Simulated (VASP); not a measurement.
# SnAs (Fm-3m) in VASP: relaxation of cell and atoms with LDA

Aim: the relaxation of cell and atoms of SnAs with LDA.

Everything below comes from runs of VASP 6.6.1. Logs are shortened: lines on timing, memory, paths and dates and some standing lists are left out, and cuts for length are marked.

### 1 The cell of the first run

Symmetry: Fm-3m, No. 225, cubic system. Conventional cell: a = 5.681 Å, b = 5.681 Å, c = 5.681 Å, α = 90.00°, β = 90.00°, γ = 90.00°. Within 3.7 Å of Sn (site symmetry m-3m) lie 6 As at 2.84 Å. Within 3.7 Å of As (site symmetry m-3m) lie 6 Sn at 2.84 Å.

### 2 Relaxation of cell and atoms, LDA

INCAR reads:

```
PREC = Accurate
ENCUT = 500
EDIFF = 1E-7
ISMEAR = 0
SIGMA = 0.1
LREAL = F
LASPH = T
NELM = 120
ALGO = Normal
ISIF = 3
LWAVE = F
LCHARG = F
GGA = CA
IBRION = 2
NSW = 100
EDIFFG = -0.005
GGA_COMPAT = F
NELMIN = 4
```

KPOINTS reads:

```
Automatic mesh
0
Gamma
  12 12 12
```

POSCAR reads:

```
SnAs
1.0
    0.0000000000      2.8405000000      2.8405000000
    2.8405000000      0.0000000000      2.8405000000
    2.8405000000      2.8405000000      0.0000000000
Sn As
1 1
Direct
    0.0000000000      0.0000000000      0.0000000000
    0.5000000000      0.5000000000      0.5000000000
```

Potentials or basis: VASP PAW LDA potentials, release 64 (Sn_d, As).

The run is started by

```sh
> cat potpaw_LDA.64/Sn_d/POTCAR potpaw_LDA.64/As/POTCAR > POTCAR
> mpirun -np 1 vasp_std > vasp.out
```

OUTCAR:

```text
PREC = Accurate
   ENCUT = 500
   EDIFF = 1E-7
   ISMEAR = 0
   LREAL = F
   LASPH = T
   NELM = 120
   ISIF = 3
   GGA = CA
   IBRION = 2
   NSW = 100
   EDIFFG = -0.005
   NELMIN = 4

 ion  position               nearest neighbor table
   1  0.000  0.000  0.000-   2 2.84   2 2.84   2 2.84   2 2.84   2 2.84   2 2.84
   2  0.500  0.500  0.500-   1 2.84   1 2.84   1 2.84   1 2.84   1 2.84   1 2.84

  LATTYP: Found a face centered cubic cell.
 ALAT       =     5.6810000000

  Lattice vectors:

 A1 = (   0.0000000000,   2.8405000000,   2.8405000000)
 A2 = (   2.8405000000,   0.0000000000,   2.8405000000)
 A3 = (   2.8405000000,   2.8405000000,   0.0000000000)

Analysis of symmetry for initial positions (statically):
=====================================================================
 Subroutine PRICEL returns:
 Original cell was already a primitive cell.

 Routine SETGRP: Setting up the symmetry group for a
 face centered cubic supercell.

 Subroutine GETGRP returns: Found 48 space group operations
 (whereof 48 operations were pure point group operations)
 out of a pool of 48 trial point group operations.

The static configuration has the point symmetry O_h .

Analysis of symmetry for dynamics (positions and initial velocities):
=====================================================================
 Subroutine PRICEL returns:
 Original cell was already a primitive cell.

 Routine SETGRP: Setting up the symmetry group for a
 face centered cubic supercell.

 Subroutine GETGRP returns: Found 48 space group operations
 (whereof 48 operations were pure point group operations)
 out of a pool of 48 trial point group operations.

The dynamic configuration has the point symmetry O_h .

 Subroutine INISYM returns: Found 48 space group operations
 (whereof 48 operations are pure point group operations),
 and found     1 'primitive' translations

----------------------------------------------------------------------------------------

                                     Primitive cell

  volume of cell :      45.8368

  direct lattice vectors                    reciprocal lattice vectors
     0.000000000  2.840500000  2.840500000    -0.176025348  0.176025348  0.176025348
     2.840500000  0.000000000  2.840500000     0.176025348 -0.176025348  0.176025348
     2.840500000  2.840500000  0.000000000     0.176025348  0.176025348 -0.176025348

  length of vectors
     4.017073624  4.017073624  4.017073624     0.304884846  0.304884846  0.304884846

  position of ions in fractional coordinates (direct lattice)
     0.000000000  0.000000000  0.000000000
     0.500000000  0.500000000  0.500000000

  ion indices of the primitive-cell ions
   primitive index   ion index
                 1           1
                 2           2

----------------------------------------------------------------------------------------

 KPOINTS: Automatic mesh

Automatic generation of k-mesh.
 Grid dimensions read from file:
 generate k-points for:   12   12   12

 Generating k-lattice:

  Cartesian coordinates                     Fractional coordinates (reciprocal lattice)
    -0.014668779  0.014668779  0.014668779     0.083333333  0.000000000  0.000000000
     0.014668779 -0.014668779  0.014668779     0.000000000  0.083333333  0.000000000
     0.014668779  0.014668779 -0.014668779     0.000000000  0.000000000  0.083333333

  Length of vectors
     0.025407070  0.025407070  0.025407070

  Shift w.r.t. Gamma in fractional coordinates (k-lattice)
     0.000000000  0.000000000  0.000000000

 Subroutine IBZKPT returns following result:
 ===========================================

 Found     72 irreducible k-points:

 Following reciprocal coordinates:
            Coordinates               Weight
  0.000000  0.000000  0.000000      1.000000
  0.083333  0.000000  0.000000      8.000000
  0.166667  0.000000  0.000000      8.000000
  0.250000  0.000000  0.000000      8.000000
  0.333333  0.000000  0.000000      8.000000
  0.416667  0.000000  0.000000      8.000000
[... 16 lines left out ...]
  0.500000  0.166667  0.000000     24.000000
 -0.416667  0.166667  0.000000     24.000000
 [... further k-points ...]
   k-points           NKPTS =     72   k-points in BZ     NKDIM =     72   number of bands    NBANDS=     13
   number of dos      NEDOS =    301   number of ions     NIONS =      2
   total plane-waves  NPLWV =  27000
   dimension x,y,z NGX =    30 NGY =   30 NGZ =   30
   dimension x,y,z NGXF=    60 NGYF=   60 NGZF=   60
   ions per type =               1   1
   NGX,Y,Z   is equivalent  to a cutoff of  12.42, 12.42, 12.42 a.u.
   NGXF,Y,Z  is equivalent  to a cutoff of  24.83, 24.83, 24.83 a.u.
 SYSTEM =  unknown system
   PREC   = accura    normal or accurate (medium, high low for compatibility)
   ISTART =      0    job   : 0-new  1-cont  2-samecut
   ICHARG =      2    charge: 1-file 2-atom 10-const
   ISPIN  =      1    spin polarized calculation?
   LNONCOLLINEAR =      F non collinear calculations
   LSORBIT =      F    spin-orbit coupling
   LASPH  =      T    aspherical Exc in radial PAW
   ENCUT  =  500.0 eV  36.75 Ry    6.06 a.u.   7.32  7.32  7.32*2*pi/ulx,y,z
   NELM   =    120;   NELMIN=  4; NELMDL= -5     # of ELM steps
   EDIFF  = 0.1E-06   stopping-criterion for ELM
   LREAL  =      F    real-space projection
   EDIFFG = -.5E-02   stopping-criterion for IOM
   NSW    =    100    number of steps for IOM
   IBRION =      2    ionic relax: 0-MD 1-quasi-New 2-CG
   NFREE  =      1    steps in history (QN), initial steepest desc. (CG)
   ISIF   =      3    stress and relaxation
   ISYM   =      2    0-nonsym 1-usesym 2-fastsym
   POTIM  = 0.5000    time-step for ionic-motion
   TEBEG  =    0.0;   TEEND  =   0.0 temperature during run
   PSTRESS=    0.0 pullay stress
   NELECT =      19.0000    total number of electrons
   NUPDOWN=      -1.0000    fix difference up-down
   EMIN   =  10.00;   EMAX   =-10.00  energy-range for DOS
   EFERMI =   0.00;   METHOD = LEGACY
   ISMEAR =     0;   SIGMA  =   0.10  broadening in eV -4-tet -1-fermi 0-gaus
   EFERMI_NEDOS =   21; number of points for ismear=-14 and -15
   IALGO  =     38    algorithm
   IMIX   =      4    mixing-type and parameters
     AMIX     =   0.40;   BMIX     =  1.00
     AMIX_MAG =   1.60;   BMIX_MAG =  1.00
  volume/ion in A,a.u.               =      22.92       154.66
  Fermi-wavevector in a.u.,A,eV,Ry     =   1.220641  2.306677 20.272193  1.489964
  Thomas-Fermi vector in A             =   2.355851
   LORBIT       =      0    0 simple, 1 ext, 2 COOP (PROOUT), +10 PAW based schemes
   GGA     = CA    functional components
   LHFCALC =     F    Hartree Fock is set to
   AEXX    =    0.0000 exact exchange contribution
   IVDW    =     0    specifies the selected vdW correction
   LEPSILON=     F    determine dielectric tensor
   LRPA    =     F    only Hartree local field effects (RPA)
 conjugate gradient relaxation of ions
 non-spin polarized calculation
 Gauss-broadening in eV      SIGMA  =   0.10
  energy-cutoff  :      500.00
  volume of cell :       45.84
 maximum number of plane-waves:      1211
 NGX is ok and might be reduce to    30

--------------------------------------- Ionic step        1  -------------------------------------------

 number of electron      18.9999997 magnetization

 Free energy of the ion-electron system (eV)
  ---------------------------------------------------
  ext. energy  EPLUGINS =         0.00000000
  ---------------------------------------------------
  free energy    TOTEN  =       -10.07200820 eV

  energy without entropy =      -10.07009195  energy(sigma->0) =      -10.07105007

------------------------ aborting loop because EDIFF is reached ----------------------------------------

  FORCE on cell =-STRESS in cart. coord.  units (eV):
  Direction    XX          YY          ZZ          XY          YZ          ZX
  --------------------------------------------------------------------------------------
  -------------------------------------------------------------------------------------
  Total       -0.0942313     -0.0942313     -0.0942313      0.0000000      0.0000000     -0.0000000
  in kB       -3.2937553     -3.2937553     -3.2937553      0.0000000      0.0000000     -0.0000000
  external PRESSURE =      -3.2937553 kB  Pullay stress =       0.0000000 kB

 VOLUME and BASIS-vectors are now :
 -----------------------------------------------------------------------------
  energy-cutoff  :      500.00
  volume of cell :       45.84
      direct lattice vectors                 reciprocal lattice vectors
     0.000000000  2.840500000  2.840500000    -0.176025348  0.176025348  0.176025348
     2.840500000  0.000000000  2.840500000     0.176025348 -0.176025348  0.176025348
     2.840500000  2.840500000  0.000000000     0.176025348  0.176025348 -0.176025348
[... 37 lines left out ...]
 POSITION                                       TOTAL-FORCE (eV/Angst)
 -----------------------------------------------------------------------------------
      0.00000      0.00000      0.00000        -0.000000     -0.000000      0.000000
      2.83404      2.83404      2.83404         0.000000      0.000000     -0.000000
 -----------------------------------------------------------------------------------
    total drift:                               -0.000000      0.000000      0.000000

  FREE ENERGIE OF THE ION-ELECTRON SYSTEM (eV)
  ---------------------------------------------------
  free  energy   TOTEN  =       -10.0721034200 eV

  energy  without entropy=      -10.0701990085  energy(sigma->0) =      -10.07115121

--------------------------------------- Ionic step        3  -------------------------------------------

 number of electron      18.9999999 magnetization

 Free energy of the ion-electron system (eV)
  ---------------------------------------------------
  ext. energy  EPLUGINS =         0.00000000
  ---------------------------------------------------
  free energy    TOTEN  =       -10.07218918 eV

  energy without entropy =      -10.07028127  energy(sigma->0) =      -10.07123523

 E-fermi :   7.2687     XC(G=0): -10.6568

 val. band max:        7.2294936290   @ k =  -0.4167   0.2500   0.0833
 cond. band min:       7.3595623613   @ k =   0.2500   0.1667   0.0000
 fundamental gap:      0.1300687323
 Fermi energy:         7.2686788256

 k-point     1 :       0.0000    0.0000    0.0000
  band No.  band energies     occupation
      1     -14.2593      2.00000
      2     -14.2593      2.00000
      3     -14.2446      2.00000
      4     -14.2446      2.00000
      5     -14.2446      2.00000
      6      -6.1686      2.00000
      7       4.6294      2.00000
      8       6.1032      2.00000
      9       6.1032      2.00000
     10       6.1032      2.00000
     11      12.7507      0.00000
     12      12.7507      0.00000
     13      12.7507      0.00000

 k-point     2 :       0.0833    0.0000    0.0000
  band No.  band energies     occupation
      1     -14.2600      2.00000
      2     -14.2600      2.00000
      3     -14.2443      2.00000
      4     -14.2433      2.00000
      5     -14.2433      2.00000
      6      -6.0829      2.00000
      7       3.8568      2.00000
      8       6.1130      2.00000
      9       6.1130      2.00000
     10       6.7085      2.00000
     11      12.1955      0.00000
[... 339 lines left out ...]
 k-point    24 :      -0.4167    0.1667    0.0000
  band No.  band energies     occupation
      1     -14.2818      2.00000
      2     -14.2699      2.00000
      3     -14.2373      2.00000
      4     -14.2240      2.00000
      5     -14.2192      2.00000
      6      -3.8145      2.00000
      7      -1.0852      2.00000
      8       4.1238      2.00000
      9       5.7977      2.00000
     10       7.0313      1.99921
     11       9.7643      0.00000
     12      10.1270      0.00000
     13      12.5961      0.00000

 [... further k-points ...]

------------------------ aborting loop because EDIFF is reached ----------------------------------------

  FORCE on cell =-STRESS in cart. coord.  units (eV):
  Direction    XX          YY          ZZ          XY          YZ          ZX
  --------------------------------------------------------------------------------------
  -------------------------------------------------------------------------------------
  Total       -0.0010716     -0.0010716     -0.0010716      0.0000000      0.0000000     -0.0000000
  in kB       -0.0376067     -0.0376067     -0.0376067      0.0000000      0.0000000     -0.0000000
  external PRESSURE =      -0.0376067 kB  Pullay stress =       0.0000000 kB

 VOLUME and BASIS-vectors are now :
 -----------------------------------------------------------------------------
  energy-cutoff  :      500.00
  volume of cell :       45.66
      direct lattice vectors                 reciprocal lattice vectors
     0.000000000  2.836750867  2.836750867    -0.176257988  0.176257988  0.176257988
     2.836750867  0.000000000  2.836750867     0.176257988 -0.176257988  0.176257988
     2.836750867  2.836750867 -0.000000000     0.176257988  0.176257988 -0.176257988

 POSITION                                       TOTAL-FORCE (eV/Angst)
 -----------------------------------------------------------------------------------
      0.00000      0.00000      0.00000         0.000000      0.000000      0.000000
      2.83675      2.83675      2.83675        -0.000000     -0.000000     -0.000000
 -----------------------------------------------------------------------------------
    total drift:                               -0.000000      0.000000      0.000000

  FREE ENERGIE OF THE ION-ELECTRON SYSTEM (eV)
  ---------------------------------------------------
  free  energy   TOTEN  =       -10.0721891786 eV

  energy  without entropy=      -10.0702812739  energy(sigma->0) =      -10.07123523

 reached required accuracy - stopping structural energy minimisation
```

It took 1.7 min on 1 thread of Intel Xeon 8481C, shared host; peak memory 0.18 GiB.

Results:

| Item | Value |
| --- | --- |
| Free energy | -10.0722 eV |
| Relaxed volume | 22.83 Å³/atom |
| Relaxed cell | a = 4.012 Å, b = 4.012 Å, c = 4.012 Å, α = 60.00°, β = 60.00°, γ = 60.00° |
| Space group after relaxing (to 0.1 Å) | Fm-3m (No. 225) |
| Energy gained by relaxing | 0.1 meV/atom |
| Ionic steps | 3 |
| Pressure after relaxing | 0.0 GPa |
| Band gap on the k mesh | zero (an odd number of electrons rules out a gap without spin polarisation) |

Step by step:
```
step  energy change (eV)  largest force (eV/Å)  pressure (GPa)  volume (Å³)
   1              0.0000                0.0000           -0.33        45.84
   2             -0.0001                0.0000            0.21        45.52
   3             -0.0002                0.0000            0.00        45.66
```

Final structure:
```
Sn As
1.0
     0.00000    2.83675    2.83675
     2.83675    0.00000    2.83675
     2.83675    2.83675    0.00000
Sn As
1 1
Cartesian
  0.0000 0.0000 0.0000
  2.8368 2.8368 2.8368
```

Levels at points of the mesh, in eV from the Fermi level:
```tsv
k point	band 8	band 9	band 10	band 11	band 12	band 13
(0.00, 0.00, 0.00)	-1.17	-1.17	-1.17	5.48	5.48	5.48
(0.50, 0.00, 0.00)	-0.66	-0.66	0.82	1.29	1.29	2.43
(0.50, 0.50, 0.00)	-5.65	-3.43	-3.43	2.66	7.60	7.60
```

Caveat: spin-orbit coupling is left out, which moves the levels of the heavy elements; an odd number of electrons without spin polarisation forces a metal; a magnetic or distorted state may lie lower.

The gap in the log of VASP goes by the Fermi energy; the results here count the filled bands.